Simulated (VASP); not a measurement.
Write the native input for VASP 6.6.1 that does the following.

```yaml
Task: single point
Functional: PBEsol
Potentials_or_basis: VASP PAW PBE potentials, release 64 (Al, Ru_pv)
Cutoff: 520 eV
k_mesh: 16 × 16 × 16
Occupations: gaussian, width 0.15 eV
Spin: no spin polarisation
Dipole_correction: no
Further_INCAR_settings: ALGO = Fast; EDIFF = 1e-06; NBANDS = 16
```

The structure of AlRu lies in POSCAR:

```
AlRu
1.0
    3.0663900000      0.0000000000      0.0000000000
    0.0000000000      3.0663900000      0.0000000000
    0.0000000000      0.0000000000      2.9916000000
Al Ru
1 1
Direct
    0.0000000000      0.0000000000      0.0000000000
    0.5000000000      0.5000000000      0.5000000000
```

This cell differs from its parent crystal: strain +0.025 along x and y, +0.000 along z.

One way to write it, as run:

INCAR

```
ALGO     = Fast           # electronic algorithm
EDIFF    = 1E-6           # SCF threshold, eV
ENCUT    = 520            # plane-wave cutoff, eV
GGA      = PS             # functional
ISIF     = 2              # what is computed and relaxed
ISMEAR   = 0              # smearing method
LASPH    = T              # aspherical terms in the spheres
LCHARG   = T              # write CHGCAR
LELF     = T              # ELF
LREAL    = F              # projectors in reciprocal space
LVHAR    = T            
LWAVE    = F              # write WAVECAR
NBANDS   = 16             # bands
NELM     = 100            # most SCF steps
PREC     = Accurate       # precision mode
SIGMA    = 0.15           # smearing width, eV
```

KPOINTS

```
k-points
0
Gamma
  16 16 16
```

Potentials or basis: VASP PAW PBE potentials, release 64 (Al, Ru_pv).

Launch:

```bash
$ cat potpaw_PBE.64/Al/POTCAR potpaw_PBE.64/Ru_pv/POTCAR > POTCAR
$ mpirun -np 1 vasp_std > vasp.out
```

Results of the run:

- Pressure: -12.3 GPa
- Band gap on the k mesh: zero (an odd number of electrons rules out a gap without spin polarisation)

Caveat: the cell differs from its parent crystal (strain +0.025 along x and y, +0.000 along z); the cell stands under tension; the PAW data sets were made with another functional, which shifts forces and pressure a little.

Wall time 86 s on 1 thread of Intel(R) Xeon(R) 6975P-C (Granite Rapids) (shared host), peak memory 0.28 GiB.
